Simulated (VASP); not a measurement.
Write the native input for VASP 6.6.1 that does the following.

```
Task                   : relaxation of cell and atoms
Functional             : PBE
Potentials or basis    : VASP PAW PBE potentials, release 64 (Mo_sv, S)
Cutoff                 : 600 eV
k mesh                 : 12 × 12 × 4
Occupations            : gaussian, width 0.1 eV
Spin                   : no spin polarisation
Target pressure        : 90 GPa
Dipole correction      : no
Further INCAR settings : ALGO = Normal; EDIFF = 1e-06; IBRION = 2; EDIFFG = -0.008; NSW = 70; ISIF = 3
```

The structure of MoS2 lies in POSCAR:

```
MoS2
1.0
    2.8338961084      0.0000000000      0.0000000000
   -1.4169480542      2.4542260216      0.0000000000
    0.0000000000      0.0000000000     10.2648440076
Mo S
2 4
Direct
    0.6666666667      0.3333333333      0.2500000000
    0.3333333333      0.6666666667      0.7500000000
    0.6666666667      0.3333333333      0.5994178946
    0.3333333333      0.6666666667      0.4005821054
    0.6666666667      0.3333333333      0.9005821054
    0.3333333333      0.6666666667      0.0994178946
```

The input as run:

INCAR

```
  PREC = Accurate
  ENCUT = 600
  EDIFF = 1E-6
  ISMEAR = 0
  SIGMA = 0.1
  LREAL = False
  LASPH = True
  NELM = 60
  ALGO = Normal
  ISIF = 3
  LWAVE = False
  LCHARG = False
  GGA = PE
  IBRION = 2
  NSW = 70
  EDIFFG = -0.008
  PSTRESS = 900.0
```

KPOINTS

```
Automatic mesh
0
Gamma
  12 12 4
```

Potentials or basis: VASP PAW PBE potentials, release 64 (Mo_sv, S).

Command:

```bash
$ cat potpaw_PBE.64/Mo_sv/POTCAR potpaw_PBE.64/S/POTCAR > POTCAR
$ mpirun -np 1 vasp_std > vasp.out
```

Results of the run:

The relaxed volume is 11.38 Å³/atom, the relaxed cell is a = 2.783 Å, b = 2.783 Å, c = 10.184 Å, α = 90.00°, β = 90.00°, γ = 120.00° and the space group after relaxing (to 0.1 Å) is P6_3/mmc (No. 194). The energy change on relaxing (the run minimises the enthalpy) is +237.2 meV/atom. The ionic steps are 8. The pressure after relaxing is 90.1 GPa and the band gap on the k mesh is zero (bands 26 and 27 overlap by 1.90 eV).

Caveat: the cell is relaxed towards a set pressure, so the run minimises the enthalpy, not the energy.

It took 15 min on 1 thread of Intel(R) Xeon(R) 6975P-C (Granite Rapids), on a shared host, peak memory 0.3 GiB.
